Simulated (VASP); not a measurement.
# Nd2ScCl2 (P-3m1) in VASP: further runs, part 2 of 2

VASP 6.6.1. The steps go on from the part before.

## (5) Relaxation of cell and atoms, PBE

Contents of INCAR:

```
PREC = Accurate ; ENCUT = 500
EDIFF = 1E-7 ; ISMEAR = 0
SIGMA = 0.1 ; LREAL = False
LASPH = True ; NELM = 200
ALGO = Normal ; ISIF = 3
LWAVE = False ; LCHARG = False
GGA = PE ; IBRION = 2
NSW = 90 ; EDIFFG = -0.04
GGA_COMPAT = False ; NELMIN = 4
LMAXMIX = 6
```

Contents of KPOINTS:

```
Automatic mesh
0
Gamma
  6 6 4
```

Contents of POSCAR:

```
Nd2ScCl2
1.0
    4.7876269937      0.0000000000      0.0000000000
   -2.3938134969      4.1462066004      0.0000000000
    0.0000000000      0.0000000000      7.4767330011
Nd Sc Cl
2 1 2
Direct
    0.3333333333      0.6666666667      0.6730697133
    0.6666666667      0.3333333333      0.3269302867
    0.0000000000      0.0000000000      0.0000000000
    0.3333333333      0.6666666667      0.2931724802
    0.6666666667      0.3333333333      0.7068275198
```

The run is started by

```sh
cat potpaw_PBE.64/Nd_3/POTCAR potpaw_PBE.64/Sc_sv/POTCAR potpaw_PBE.64/Cl/POTCAR > POTCAR
mpirun -np 1 vasp_std > vasp.out
```

Run time: 4 min. Hardware: 1 thread of AMD EPYC 9R45 (Zen 5), shared host; peak memory 0.29 GiB.

The run converged. Its results:

```
Free energy                           : -22.1421 eV
Relaxed volume                        : 29.60 Å³/atom
Relaxed cell                          : a = 4.764 Å, b = 4.764 Å, c = 7.529 Å, α = 90.00°, β = 90.00°, γ = 120.00°
Space group after relaxing (to 0.1 Å) : P-3m1 (No. 164)
Energy gained by relaxing             : 0.8 meV/atom
Ionic steps                           : 6
Pressure after relaxing               : 0.0 GPa
Largest force after relaxing          : 0.021 eV/Å
Band gap on the k mesh                : zero (an odd number of electrons rules out a gap without spin polarisation)
```

Forces on the atoms (eV/Å):
```
Nd   0.000  0.000 -0.021
Nd   0.000  0.000  0.021
Sc   0.000  0.000  0.000
Cl   0.000  0.000 -0.007
Cl   0.000  0.000  0.007
```

Stress tensor (GPa, compression positive):
```
 0.00  0.00  0.00
 0.00  0.00  0.00
 0.00  0.00 -0.11
```

The path:
```tsv
step	energy change (eV)	largest force (eV/Å)	pressure (GPa)	volume (Å³)
1	0.0000	0.0728	-0.12	148.42
2	-0.0016	0.0616	0.02	147.95
3	-0.0021	0.0645	0.18	147.41
4	-0.0032	0.0609	0.06	147.77
5	-0.0035	0.0566	-0.07	148.14
6	-0.0042	0.0211	-0.04	147.99
```

Final structure:
```
Nd Sc Cl
1.0
     4.76415    0.00000    0.00000
    -2.38207    4.12587    0.00000
     0.00000    0.00000    7.52872
Nd Sc Cl
2 1 2
Direct
  0.33333 0.66667 0.67050
  0.66667 0.33333 0.32950
  0.00000 0.00000 0.00000
  0.33333 0.66667 0.29044
  0.66667 0.33333 0.70956
```

Levels at points of the mesh, in eV from the Fermi level:
| k point | band 21 | band 22 | band 23 | band 24 | band 25 | band 26 | band 27 | band 28 |
| --- | --- | --- | --- | --- | --- | --- | --- | --- |
| (0.00, 0.00, 0.00) | -2.26 | -0.48 | -0.33 | -0.33 | 0.91 | 1.11 | 1.11 | 1.84 |
| (0.50, 0.00, 0.00) | -1.00 | -0.58 | -0.26 | -0.06 | 0.19 | 0.52 | 0.84 | 1.07 |
| (0.00, 0.00, 0.50) | -1.22 | -0.61 | 0.17 | 0.27 | 0.27 | 0.55 | 0.55 | 1.10 |
| (0.50, 0.00, 0.50) | -0.51 | -0.42 | -0.32 | -0.04 | 0.36 | 0.85 | 1.01 | 1.25 |

Caveat: spin-orbit coupling is left out, which moves the levels of the heavy elements; the 4f electrons are frozen in the core, so they carry no moment and show no levels; an odd number of electrons without spin polarisation forces a metal; a magnetic or distorted state may lie lower; the run has no spin polarisation.

## (6) Single point, PBE, collinear spin

This run uses another cell than the first one, of 29.46 Å³/atom.

Contents of INCAR:

```
PREC = Accurate
ENCUT = 500
EDIFF = 1E-6
ISMEAR = 0
SIGMA = 0.1
LREAL = False
LASPH = True
NELM = 200
ALGO = Normal
ISIF = 2
LWAVE = False
LCHARG = False
ISPIN = 2
MAGMOM = 0 0 1 0 0
LORBIT = 11
LMAXMIX = 6
GGA = PE
NBANDS = 36
GGA_COMPAT = False
```

Contents of KPOINTS:

```
Automatic mesh
0
Gamma
  6 6 2
```

Contents of POSCAR:

```
Nd2ScCl2
1.0
    4.7605567842      0.0000000000      0.0000000000
   -2.3802783921      4.1227631113      0.0000000000
    0.0000000000      0.0000000000      7.5053614728
Nd Sc Cl
2 1 2
Direct
    0.3333333333      0.6666666667      0.6701672290
    0.6666666667      0.3333333333      0.3298327710
    0.0000000000      0.0000000000      0.0000000000
    0.3333333333      0.6666666667      0.2882267674
    0.6666666667      0.3333333333      0.7117732326
```

Potentials or basis: VASP PAW PBE potentials, release 64 (Nd_3, Sc_sv, Cl), 4f in core.

The run is started by

```sh
cat potpaw_PBE.64/Nd_3/POTCAR potpaw_PBE.64/Sc_sv/POTCAR potpaw_PBE.64/Cl/POTCAR > POTCAR
mpirun -np 1 vasp_std > vasp.out
```

Wall time 1.8 min (1 thread of AMD EPYC 9R45 (Zen 5), shared host); peak memory 0.34 GiB.

Results (log left out):

```yaml
Free_energy: -22.2001 eV
Pressure: 0.3 GPa
Largest_force: 0.050 eV/Å
Net_moment: 0.85 μB per cell
Site_moments: Nd +0.03; Sc +0.43; Cl +0.00 μB
Valence_electrons_inside_the_program's_atomic_spheres: Nd 8.88; Sc 9.25; Cl 5.12
```

Forces in eV/Å, atoms in the order of the input:
```
Nd   0.000  0.000  0.041
Nd   0.000  0.000 -0.041
Sc   0.000  0.000  0.000
Cl   0.000  0.000  0.050
Cl   0.000  0.000 -0.050
```

Stress tensor (GPa, compression positive):
```
 0.47  0.00  0.00
 0.00  0.47  0.00
 0.00  0.00 -0.08
```

Levels at points of the mesh, in eV from the Fermi level:
Spin up:
```csv
k point,band 21,band 22,band 23,band 24,band 25,band 26,band 27,band 28
"(0.00, 0.00, 0.00)",-2.43,-0.59,-0.54,-0.54,0.84,0.98,0.98,1.68
"(0.50, 0.00, 0.00)",-1.14,-0.71,-0.35,-0.28,0.02,0.28,0.77,0.93
"(0.00, 0.00, 0.50)",-1.38,-0.66,-0.02,-0.02,0.04,0.46,0.46,0.99
"(0.50, 0.00, 0.50)",-0.65,-0.55,-0.35,-0.30,0.26,0.70,0.81,1.12
```
Spin down:
```csv
k point,band 20,band 21,band 22,band 23,band 24,band 25,band 26,band 27
"(0.00, 0.00, 0.00)",-6.05,-2.14,-0.42,-0.26,-0.26,0.95,1.20,1.20
"(0.50, 0.00, 0.00)",-5.91,-0.90,-0.56,-0.29,0.08,0.28,0.69,0.86
"(0.00, 0.00, 0.50)",-5.97,-1.07,-0.63,0.27,0.48,0.48,0.50,0.50
"(0.50, 0.00, 0.50)",-5.91,-0.41,-0.39,-0.37,0.16,0.37,0.96,1.18
```

Caveat: the k points lie up to 0.42 Å⁻¹ apart; the magnetic or orbital state may not be the lowest; spin-orbit coupling is left out, which moves the levels of the heavy elements; the 4f electrons are frozen in the core, so they carry no moment and show no levels. With open d or f shells a metallic result of PBE can be an artefact of self-interaction; +U or a hybrid may open a gap.

## (7) Summary

```tsv
task	spin	cell	k mesh	gap on the mesh (eV)	pressure (GPa)	relaxed volume (Å³/atom)	largest force (eV/Å)
single point	off	a = 4.788, b = 4.788, c = 7.477 Å, angles 90.0, 90.0, 120.0°, 5 atoms, atomic positions A	6 × 6 × 2	none	0.0	-	0.04
single point	off	a = 4.761, b = 4.761, c = 7.505 Å, angles 90.0, 90.0, 120.0°, 5 atoms, atomic positions B	6 × 6 × 4	none	0.0	-	0.02
relaxation of cell and atoms	off	relaxed from a = 4.609, b = 4.609, c = 7.826 Å, angles 90.0, 90.0, 120.0°, 5 atoms, atomic positions C	6 × 6 × 2	none	0.0	29.83	0.04
relaxation of cell and atoms	off	relaxed from a = 4.788, b = 4.788, c = 7.477 Å, angles 90.0, 90.0, 120.0°, 5 atoms, atomic positions A	6 × 6 × 4	none	0.0	29.60	0.02
single point	collinear	a = 4.761, b = 4.761, c = 7.505 Å, angles 90.0, 90.0, 120.0°, 5 atoms, atomic positions B	6 × 6 × 2	none	0.3	-	0.05
```

Alike in all rows: level PBE; potentials or basis VASP PAW PBE potentials, release 64 (Nd_3, Sc_sv, Cl), 4f in core; cutoff (eV) 500; smearing gaussian 0.1 eV.

Caveats: some runs use coarse meshes; spin-orbit coupling is left out, which moves the levels of the heavy elements; the 4f electrons are frozen in the core, so they carry no moment and show no levels; an odd number of electrons without spin polarisation forces a metal (at least some runs); a magnetic or distorted state may lie lower (at least some runs); the magnetic or orbital state may not be the lowest (at least some runs).

Absolute energies hang on the potentials; compare differences alone.
